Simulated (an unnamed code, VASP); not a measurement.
# One calculation of AlNi, two programs

```
Ni Al
1.0
     1.93869   -1.95319    0.00000
     1.93869    1.95319    0.00000
     0.00000    0.00000    3.09943
Ni Al
1 1
Direct
  0.50000 0.50000 0.50000
  0.00000 0.00000 0.00000
```

Alike in both runs: task single point; functional PBEsol; k mesh 8 × 8 × 7; occupations fermi-dirac, width 0.05 eV; collinear spin; fixed moment 1.5 μB.

```csv
,VASP,unnamed code
version,VASP 6.6.1,unnamed code
potentials or method,"VASP PAW PBE potentials, release 64 (Ni_sv_GW, Al)",unnamed-code PAW
plane-wave cutoff (eV),690,420
valence electrons in the cell,21,21
```

The unnamed code gave:

```
pressure (GPa)                                                : 11.3
traceless stress, the component that is largest in VASP (GPa) : -2.84
net moment per atom (μB)                                      : 0.75
size of the moment on the site where the two differ most (μB) : 0.17
```

Question: Which values does VASP return?

Answer: Pressure (GPa): 10.9; traceless stress, the component that is largest in VASP (GPa): -2.89; net moment per atom (μB): 0.75; size of the moment on the site where the two differ most (μB): 0.10.

VASP's potentials were made for PBE, not for PBEsol. Site moments also hang on the region over which each program counts them.

Run times:

|  | VASP | unnamed code |
| --- | --- | --- |
| wall time | not given | 10 s |
| run on | 1 core | 2 threads |
| processor | Intel Xeon 6975P-C (Granite Rapids) | AMD EPYC (Zen 3) |
| launch command | `mpirun -np 1 vasp_std > vasp.out` | `dft run input.yaml --threads 2 --pin off --max-ram 5632MiB --backend cpu --events-out ev --progress --plain --runs-dir out` |

Each run was timed once on a host shared with other jobs, which can slow it. A run may also have computed things that aren't shown. The unnamed code was a development build.
